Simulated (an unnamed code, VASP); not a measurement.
## PbO: VASP beside the unnamed code

The input INCAR:

```
SYSTEM = PbO
PREC = Accurate
ENCUT = 520
EDIFF = 1E-6
ISMEAR = 0
SIGMA = 0.02
LREAL = .False.
LASPH = .True.
NELM = 60
ALGO = Normal
ISIF = 2
LWAVE = .False.
LCHARG = .True.
GGA = PE
LELF = .True.
LVHAR = .True.
NBANDS = 28
```

Contents of KPOINTS:

```
Automatic mesh
0
Gamma
  8 8 6
  0 0 0
```

Contents of POSCAR:

```
PbO
1.0
    3.8017918080     -0.0003974400      0.0387106560
   -0.0003974400      3.8112906240      0.0155399040
    0.0489142800      0.0196360200      4.8852007200
Pb O
2 2
Direct
   -0.0015981145      0.4975677000      0.2403430088
    0.5015981145      0.0024323000      0.7596569912
    0.0037452700      0.0045091023      0.0041300237
    0.4962547300      0.4954908977     -0.0041300237
```

Input for the unnamed code:

```yaml
crystal:
  lattice:
    - [3.801791808, -0.00039744, 0.038710656]
    - [-0.00039744, 3.811290624, 0.015539904]
    - [0.04891428, 0.01963602, 4.88520072]
  atoms:
    - { symbol: Pb, position: [-0.0015981145, 0.4975677, 0.2403430088] }
    - { symbol: Pb, position: [0.5015981145, 0.0024323, 0.7596569912] }
    - { symbol: O, position: [0.00374527, 0.0045091023, 0.0041300237] }
    - { symbol: O, position: [0.49625473, 0.4954908977, -0.0041300237] }
basis:
  ecutwfc: 420
kpoints:
  mp_grid: { grid: [8, 8, 6] }
hamiltonian:
  xc: pbe
scf:
  occupations: { method: gaussian, width: 0.02 }
output:
  forces: true
  stress: true
  eigenvalues: true
```

Alike in both runs: task single point; functional PBE; k mesh 8 × 8 × 6; occupations gaussian, width 0.02 eV; no spin polarisation.

|  | VASP | unnamed code |
| --- | --- | --- |
| version | VASP 6.6.1 | unnamed code |
| potentials or method | VASP PAW PBE potentials, release 64 (Pb_d, O) | scalar-relativistic, plane waves, PAW |
| plane-wave cutoff (eV) | 520 | 420 |
| valence electrons in the cell | 40 | 40 |

The unnamed code gave:

* gap on the k mesh at the Fermi level (eV): 0.81
* least direct gap on the mesh (eV): 2.40
* pressure (GPa): 16.9
* traceless stress, the component that is largest in VASP (GPa): -3.08
* rms of the force components (eV/Å): 0.737

Task: Which values does VASP return?

Result: gap on the k mesh at the Fermi level (eV): 0.82; least direct gap on the mesh (eV): 2.40; pressure (GPa): 17.0; traceless stress, the component that is largest in VASP (GPa): -3.09; rms of the force components (eV/Å): 0.760.

Atom by atom the forces differ by 0.024 eV/Å (rms over components).

Neither program's run includes spin-orbit coupling.
